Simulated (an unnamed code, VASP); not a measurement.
Zn: VASP beside the unnamed code

The input INCAR:

```
SYSTEM = Zn
ALGO = Fast ; EDIFF = 1E-6
EDIFFG = -0.015 ; ENCUT = 600
GGA = PS ; IBRION = 2
ISIF = 3 ; ISMEAR = 0
LASPH = .TRUE. ; LCHARG = .FALSE.
LREAL = .FALSE. ; LWAVE = .FALSE.
NELM = 80 ; NSW = 80
PREC = Accurate ; SIGMA = 0.1
```

KPOINTS

```
k-points
0
G
  14 12 14
  0 0 0
```

Contents of POSCAR:

```
Zn
1.0
    1.3858672854     -2.4003925509      0.0000000000
   -2.7717345708     -1.6002617006      2.1308688893
   -1.3858672854      0.8001308503     -4.2617377786
Zn
3
Direct
    0.3333333333      0.3333333333      0.6666666667
    0.6666666667      0.6666666667      0.3333333333
    0.0000000000      0.0000000000      0.0000000000
```

Input for the unnamed code:

```yaml
crystal:
  lattice:
    - [1.3858672854, -2.4003925509, 0.0]
    - [-2.7717345708, -1.6002617006, 2.1308688893]
    - [-1.3858672854, 0.8001308503, -4.2617377786]
  atoms:
    - { symbol: Zn, position: [0.3333333333, 0.3333333333, 0.6666666667] }
    - { symbol: Zn, position: [0.6666666667, 0.6666666667, 0.3333333333] }
    - { symbol: Zn, position: [0.0, 0.0, 0.0] }
basis:
  ecutwfc: 420
kpoints:
  mp_grid: { grid: [14, 12, 14] }
hamiltonian:
  xc: pbesol
scf:
  occupations: { method: gaussian, width: 0.1 }
output:
  forces: true
  stress: true
  eigenvalues: true
relax:
  adjacent_minimum: "off"
  f_tol: 0.015
  max_steps: 60
  cell: { stress_tol: 0.15 }
```

Alike in both runs: task relaxation of cell and atoms; functional PBEsol; k mesh 14 × 12 × 14; occupations gaussian, width 0.1 eV; no spin polarisation.

```csv
,VASP,unnamed code
version,VASP 6.6.1,unnamed code
potentials or method,"VASP PAW PBE potentials, release 64 (Zn)","scalar-relativistic, plane waves, PAW"
plane-wave cutoff (eV),600,420
valence electrons in the cell,36,36
```

|  | VASP | unnamed code | unnamed code less VASP |
| --- | --- | --- | --- |
| gap on the k mesh at the Fermi level, each at its own relaxed structure (eV) | none | none | - |
| relaxed volume (Å³/atom) | 14.21 | 14.18 | -0.037 |
| relaxed length of the cell vector where the two differ most in proportion (Å) | 2.725 | 2.752 | +0.0267 |

VASP's potentials were made for PBE, not for PBEsol. A gap of «none» marks a metal or a gap that the smearing closes.

Cost of the runs:

|  | VASP | unnamed code |
| --- | --- | --- |
| wall time | not given | 277 s |
| run on | 1 core | 1 thread |
| processor | virtual AMD Turin | AMD EPYC 7R43 (Zen 3) |
| launch command | `mpirun -np 1 vasp_std > vasp.out` | `dft run input.yaml --threads 1 --pin off --max-ram 2560MiB --backend cpu --events-out ev --progress --plain --runs-dir out` |

Each run was timed once on a host shared with other jobs, which can slow it. The unnamed code's time covers its whole relaxation, of 8 steps. The unnamed code was a development build. These times show the scale of the cost.
